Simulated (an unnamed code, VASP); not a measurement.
Ba3Ta in VASP and in the unnamed code

The input INCAR:

```
SYSTEM = Ba3Ta
  PREC = Accurate
  ENCUT = 600
  EDIFF = 1E-6
  ISMEAR = 0
  SIGMA = 0.1
  LREAL = .False.
  LASPH = .True.
  NELM = 60
  ALGO = Fast
  ISIF = 3
  LWAVE = .False.
  LCHARG = .False.
  GGA = PE
  IBRION = 2
  NSW = 100
  EDIFFG = -0.01
```

File KPOINTS:

```
Automatic mesh
0
Gamma
  10 10 10
  0 0 0
```

File POSCAR:

```
Ba3Ta
1.0
    5.3962808879      0.0000000000      0.0000000000
    0.0000000000      5.3962808879      0.0000000000
    0.0000000000      0.0000000000      5.3962808879
Ba Ta
3 1
Direct
    0.0000000000      0.5000000000      0.5000000000
    0.5000000000      0.0000000000      0.5000000000
    0.5000000000      0.5000000000      0.0000000000
    0.0000000000      0.0000000000      0.0000000000
```

Input for the unnamed code:

```yaml
crystal:
  lattice:
    - [5.3962808879, 0.0, 0.0]
    - [0.0, 5.3962808879, 0.0]
    - [0.0, 0.0, 5.3962808879]
  atoms:
    - { symbol: Ba, position: [0.0, 0.5, 0.5] }
    - { symbol: Ba, position: [0.5, 0.0, 0.5] }
    - { symbol: Ba, position: [0.5, 0.5, 0.0] }
    - { symbol: Ta, position: [0.0, 0.0, 0.0] }
basis:
  ecutwfc: 420
kpoints:
  mp_grid: { grid: [10, 10, 10] }
hamiltonian:
  xc: pbe
scf:
  occupations: { method: gaussian, width: 0.1 }
output:
  forces: true
  stress: true
  eigenvalues: true
relax:
  adjacent_minimum: "off"
  f_tol: 0.01
  max_steps: 80
  cell: { stress_tol: 0.05 }
```

Alike in both runs: task relaxation of cell and atoms; functional PBE; k mesh 10 × 10 × 10; occupations gaussian, width 0.1 eV; no spin polarisation.

|  | VASP | unnamed code |
| --- | --- | --- |
| version | VASP 6.6.1 | unnamed code |
| potentials or method | VASP PAW PBE potentials, release 64 (Ba_sv, Ta_pv) | scalar-relativistic, plane waves, PAW |
| plane-wave cutoff (eV) | 600 | 420 |
| valence electrons in the cell | 41 | 43 |

```csv
,VASP,unnamed code,unnamed code less VASP
"gap on the k mesh at the Fermi level, each at its own relaxed structure (eV)",none,none,-
relaxed volume (Å³/atom),40.34,39.34,-0.993
relaxed length of the cell vector where the two differ most in proportion (Å),5.444,5.399,-0.0450
```

A gap of «none» marks a metal or a gap that the smearing closes. VASP's potentials hold 41 valence electrons a cell and the unnamed code's 43, so a difference there can come from the potentials and not from the codes.

Spin-orbit coupling is off throughout.

Cost of the runs:

- unnamed code: 25 s of wall time on 1 thread of an Intel Xeon 6975P-C (Granite Rapids), started by `dft run input.yaml --threads 1 --pin off --max-ram 2560MiB --backend cpu --events-out ev --progress --plain --runs-dir out`.

Each time is that of a single run on a host shared with other jobs, which can slow it. The unnamed code's time covers its whole relaxation, of 3 steps. The unnamed code was a development build.
